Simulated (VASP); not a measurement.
A run of VASP 6.6.1 is set up as follows.

INCAR

```
SYSTEM = HgTe
PREC = Accurate ; ENCUT = 520
EDIFF = 1E-6 ; ISMEAR = -1
SIGMA = 0.15 ; LREAL = .FALSE.
LASPH = .TRUE. ; NELM = 60
ALGO = Normal ; ISIF = 2
LWAVE = .FALSE. ; LCHARG = .FALSE.
GGA = PE ; NBANDS = 16
```

Contents of KPOINTS:

```
Automatic mesh
0
G
  12 12 12
  0 0 0
```

The input POSCAR:

```
HgTe
1.0
    0.0000000000      3.3484949687      3.3484949687
    3.3484949687      0.0000000000      3.3484949687
    3.3484949687      3.3484949687      0.0000000000
Hg Te
1 1
Direct
    0.0000000000      0.0000000000      0.0000000000
    0.7500000000      0.7500000000      0.7500000000
```

Potentials or basis: VASP PAW PBE potentials, release 64 (Hg, Te).

The run is started by

```sh
$ cat potpaw_PBE.64/Hg/POTCAR potpaw_PBE.64/Te/POTCAR > POTCAR
$ mpirun -np 1 vasp_std > vasp.out
```

Problem. Estimate the band gap on the k mesh.

Solution. Zero (filled and empty bands touch).

Problem. What does it give for the pressure?

Solution. -0.6 GPa.

Caveat: semilocal functionals underestimate gaps, and a narrow one can read as zero; spin-orbit coupling is left out, which moves the levels of the heavy elements.

The PBE single point behind this (2 atoms in its input) needed 1.7 min of wall time on one MPI rank of virtual AMD Turin. The host was shared with other jobs.
